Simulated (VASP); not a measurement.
# HfTeSe5 (P4/mmm) in VASP: notebook, part 2 of 2

VASP 6.6.1. Earlier steps stand in the parts before.

### 3 Single point, PBE

Input file INCAR:

```
SYSTEM = HfTeSe5
PREC = Accurate
ENCUT = 500
EDIFF = 1E-6
ISMEAR = 0
SIGMA = 0.15
LREAL = .False.
LASPH = .True.
NELM = 120
ALGO = Normal
ISIF = 2
LWAVE = .False.
LCHARG = .False.
GGA = PE
NBANDS = 32
GGA_COMPAT = .False.
```

Input file KPOINTS:

```
regular mesh
0
Gamma
  3 3 2
  0 0 0
```

Input file POSCAR:

```
HfTeSe5
1.0
    4.2247509734      0.0000000000      0.0000000000
    0.0000000000      4.2247509734      0.0000000000
    0.0000000000      0.0000000000      9.2307631811
Hf Te Se
1 1 5
Direct
    0.0000000000      0.0000000000      0.0000000000
    0.0000000000      0.0000000000      0.5000000000
    0.5000000000      0.5000000000      0.0000000000
    0.5000000000      0.0000000000      0.7628489732
    0.0000000000      0.5000000000      0.2371510268
    0.5000000000      0.0000000000      0.2371510268
    0.0000000000      0.5000000000      0.7628489732
```

Potentials or basis: VASP PAW PBE potentials, release 64 (Hf_pv, Te, Se).

Command:

```bash
$ cat potpaw_PBE.64/Hf_pv/POTCAR potpaw_PBE.64/Te/POTCAR potpaw_PBE.64/Se/POTCAR > POTCAR
$ mpirun -np 1 vasp_std > vasp.out
```

OUTCAR:

```text
SYSTEM = HfTeSe5
   PREC = Accurate
   ENCUT = 500
   EDIFF = 1E-6
   ISMEAR = 0
   LREAL = .False.
   LASPH = .True.
   NELM = 120
   ISIF = 2
   GGA = PE

 ion  position               nearest neighbor table
   1  0.000  0.000  0.000-   3 2.99   3 2.99   3 2.99   3 2.99   7 3.04   4 3.04   5 3.04   7 3.04
                             5 3.04   4 3.04   6 3.04   6 3.04
   2  0.000  0.000  0.500-   4 3.22   5 3.22   6 3.22   7 3.22   5 3.22   7 3.22   4 3.22   6 3.22

   3  0.500  0.500  0.000-   1 2.99   1 2.99   1 2.99   1 2.99
   4  0.500  0.000  0.763-   1 3.04   1 3.04   2 3.22   2 3.22
   5  0.000  0.500  0.237-   1 3.04   1 3.04   2 3.22   2 3.22
   6  0.500  0.000  0.237-   1 3.04   1 3.04   2 3.22   2 3.22
   7  0.000  0.500  0.763-   1 3.04   1 3.04   2 3.22   2 3.22

  LATTYP: Found a simple tetragonal cell.
 ALAT       =     4.2247509734
 C/A-ratio  =     2.1849248013

  Lattice vectors:

 A1 = (   4.2247509734,   0.0000000000,   0.0000000000)
 A2 = (   0.0000000000,   4.2247509734,   0.0000000000)
 A3 = (   0.0000000000,   0.0000000000,   9.2307631811)

Analysis of symmetry for initial positions (statically):
=====================================================================
 Subroutine PRICEL returns:
 Original cell was already a primitive cell.

 Routine SETGRP: Setting up the symmetry group for a
 simple tetragonal supercell.

 Subroutine GETGRP returns: Found 16 space group operations
 (whereof 16 operations were pure point group operations)
 out of a pool of 16 trial point group operations.

The static configuration has the point symmetry D_4h.

Analysis of symmetry for dynamics (positions and initial velocities):
=====================================================================
 Subroutine PRICEL returns:
 Original cell was already a primitive cell.

 Routine SETGRP: Setting up the symmetry group for a
 simple tetragonal supercell.

 Subroutine GETGRP returns: Found 16 space group operations
 (whereof 16 operations were pure point group operations)
 out of a pool of 16 trial point group operations.

The dynamic configuration has the point symmetry D_4h.

 Subroutine INISYM returns: Found 16 space group operations
 (whereof 16 operations are pure point group operations),
 and found     1 'primitive' translations

----------------------------------------------------------------------------------------

                                     Primitive cell

  volume of cell :     164.7555

  direct lattice vectors                    reciprocal lattice vectors
     4.224750973  0.000000000  0.000000000     0.236700342  0.000000000  0.000000000
     0.000000000  4.224750973  0.000000000     0.000000000  0.236700342  0.000000000
     0.000000000  0.000000000  9.230763181     0.000000000  0.000000000  0.108333404

  length of vectors
     4.224750973  4.224750973  9.230763181     0.236700342  0.236700342  0.108333404

  position of ions in fractional coordinates (direct lattice)
     0.000000000  0.000000000  0.000000000
     0.000000000  0.000000000  0.500000000
     0.500000000  0.500000000  0.000000000
     0.500000000  0.000000000  0.762848973
     0.000000000  0.500000000  0.237151027
     0.500000000  0.000000000  0.237151027
     0.000000000  0.500000000  0.762848973

  ion indices of the primitive-cell ions
   primitive index   ion index
                 1           1
                 2           2
[... 37 lines left out ...]
  0.000000  0.000000  0.500000      1.000000
  0.333333  0.000000  0.500000      4.000000
  0.333333  0.333333  0.500000      4.000000
   k-points           NKPTS =      6   k-points in BZ     NKDIM =      6   number of bands    NBANDS=     32
   number of dos      NEDOS =    301   number of ions     NIONS =      7
   total plane-waves  NPLWV =  71680
   dimension x,y,z NGX =    32 NGY =   32 NGZ =   70
   dimension x,y,z NGXF=    64 NGYF=   64 NGZF=  140
   ions per type =               1   1   5
   NGX,Y,Z   is equivalent  to a cutoff of  12.59, 12.59, 12.61 a.u.
   NGXF,Y,Z  is equivalent  to a cutoff of  25.18, 25.18, 25.21 a.u.
 SYSTEM =  HfTeSe5
   PREC   = accura    normal or accurate (medium, high low for compatibility)
   ISTART =      0    job   : 0-new  1-cont  2-samecut
   ICHARG =      2    charge: 1-file 2-atom 10-const
   ISPIN  =      1    spin polarized calculation?
   LNONCOLLINEAR =      F non collinear calculations
   LSORBIT =      F    spin-orbit coupling
   LASPH  =      T    aspherical Exc in radial PAW
   ENCUT  =  500.0 eV  36.75 Ry    6.06 a.u.   7.70  7.70 16.83*2*pi/ulx,y,z
   NELM   =    120;   NELMIN=  2; NELMDL= -5     # of ELM steps
   EDIFF  = 0.1E-05   stopping-criterion for ELM
   LREAL  =      F    real-space projection
   EDIFFG = 0.1E-04   stopping-criterion for IOM
   NSW    =      0    number of steps for IOM
   IBRION =     -1    ionic relax: 0-MD 1-quasi-New 2-CG
   NFREE  =      0    steps in history (QN), initial steepest desc. (CG)
   ISIF   =      2    stress and relaxation
   ISYM   =      2    0-nonsym 1-usesym 2-fastsym
   POTIM  = 0.5000    time-step for ionic-motion
   TEBEG  =    0.0;   TEEND  =   0.0 temperature during run
   PSTRESS=    0.0 pullay stress
   NELECT =      46.0000    total number of electrons
   NUPDOWN=      -1.0000    fix difference up-down
   EMIN   =  10.00;   EMAX   =-10.00  energy-range for DOS
   EFERMI =   0.00;   METHOD = LEGACY
   ISMEAR =     0;   SIGMA  =   0.15  broadening in eV -4-tet -1-fermi 0-gaus
   EFERMI_NEDOS =   21; number of points for ismear=-14 and -15
   IALGO  =     38    algorithm
   IMIX   =      4    mixing-type and parameters
     AMIX     =   0.40;   BMIX     =  1.00
     AMIX_MAG =   1.60;   BMIX_MAG =  1.00
  volume/ion in A,a.u.               =      23.54       158.83
  Fermi-wavevector in a.u.,A,eV,Ry     =   1.069993  2.021993 15.577099  1.144884
  Thomas-Fermi vector in A             =   2.205689
   LORBIT       =      0    0 simple, 1 ext, 2 COOP (PROOUT), +10 PAW based schemes
   GGA     = PE    functional components
   LHFCALC =     F    Hartree Fock is set to
   AEXX    =    0.0000 exact exchange contribution
   IVDW    =     0    specifies the selected vdW correction
   LEPSILON=     F    determine dielectric tensor
   LRPA    =     F    only Hartree local field effects (RPA)
 non-spin polarized calculation
 Gauss-broadening in eV      SIGMA  =   0.15
  energy-cutoff  :      500.00
  volume of cell :      164.76
 maximum number of plane-waves:      4202
 NGX is ok and might be reduce to    32
   NGX = 15   NGY = 15   NGZ = 33

 number of electron      45.9999987 magnetization

 Free energy of the ion-electron system (eV)
  ---------------------------------------------------
  ext. energy  EPLUGINS =         0.00000000
  ---------------------------------------------------
  free energy    TOTEN  =       -29.59904970 eV

  energy without entropy =      -29.54296093  energy(sigma->0) =      -29.57100532

 E-fermi :   5.1880     XC(G=0): -10.0379

 val. band max:        4.9989468897   @ k =   0.3333   0.3333   0.0000
 cond. band min:       5.2343706117   @ k =   0.3333   0.3333   0.5000
 fundamental gap:      0.2354237220
 Fermi energy:         5.1880389796

 k-point     1 :       0.0000    0.0000    0.0000
  band No.  band energies     occupation
      1     -27.0042      2.00000
      2     -27.0042      2.00000
      3     -26.9358      2.00000
      4     -10.4095      2.00000
      5      -9.3912      2.00000
      6      -7.8793      2.00000
[... 199 lines left out ...]
     31       8.1985      0.00000
     32       8.6231      0.00000

------------------------ aborting loop because EDIFF is reached ----------------------------------------

  FORCE on cell =-STRESS in cart. coord.  units (eV):
  Direction    XX          YY          ZZ          XY          YZ          ZX
  --------------------------------------------------------------------------------------
  -------------------------------------------------------------------------------------
  Total       -0.5769530     -0.5769530      0.3099236      0.0000000      0.0000000     -0.0000000
  in kB       -5.6106241     -5.6106241      3.0138763      0.0000000      0.0000000     -0.0000000
  external PRESSURE =      -2.7357906 kB  Pullay stress =       0.0000000 kB

 VOLUME and BASIS-vectors are now :
 -----------------------------------------------------------------------------
  energy-cutoff  :      500.00
  volume of cell :      164.76
      direct lattice vectors                 reciprocal lattice vectors
     4.224750973  0.000000000  0.000000000     0.236700342  0.000000000  0.000000000
     0.000000000  4.224750973  0.000000000     0.000000000  0.236700342  0.000000000
     0.000000000  0.000000000  9.230763181     0.000000000  0.000000000  0.108333404

 POSITION                                       TOTAL-FORCE (eV/Angst)
 -----------------------------------------------------------------------------------
      0.00000      0.00000      0.00000         0.000000      0.000000      0.000000
      0.00000      0.00000      4.61538         0.000000      0.000000      0.000000
      2.11238      2.11238      0.00000         0.000000      0.000000      0.000000
      2.11238      0.00000      7.04168         0.000000      0.000000     -0.008738
      0.00000      2.11238      2.18908         0.000000     -0.000000      0.008738
      2.11238      0.00000      2.18908        -0.000000      0.000000      0.008738
      0.00000      2.11238      7.04168         0.000000      0.000000     -0.008738
 -----------------------------------------------------------------------------------
    total drift:                                0.000000     -0.000000     -0.000000

  FREE ENERGIE OF THE ION-ELECTRON SYSTEM (eV)
  ---------------------------------------------------
  free  energy   TOTEN  =       -29.5990496985 eV

  energy  without entropy=      -29.5429609326  energy(sigma->0) =      -29.57100532
```

Run time: 43 s. Hardware: 1 thread of Intel Xeon Platinum 8259CL at 2.50GHz (Skylake/Cascade Lake), shared host; peak memory 0.26 GiB.

Results:

| Property | Result |
| --- | --- |
| Free energy | -29.5990 eV |
| Pressure | -0.3 GPa |
| Largest force | 0.009 eV/Å |
| Band gap on the k mesh | zero (bands 23 and 24 overlap by 0.84 eV) |

Forces on the atoms (eV/Å):
```
Hf   0.000  0.000  0.000
Te   0.000  0.000  0.000
Se   0.000  0.000  0.000
Se   0.000  0.000 -0.009
Se   0.000  0.000  0.009
Se   0.000  0.000  0.009
Se   0.000  0.000 -0.009
```

Stress tensor (GPa, compression positive):
```
-0.56  0.00  0.00
 0.00 -0.56  0.00
 0.00  0.00  0.30
```

Caveat: the k points lie up to 0.50 Å⁻¹ apart, too coarse for converged energies and pressures of a metal; spin-orbit coupling is left out, which moves the levels of the heavy elements.

The gap in the log of VASP goes by the Fermi energy; the results here count the filled bands.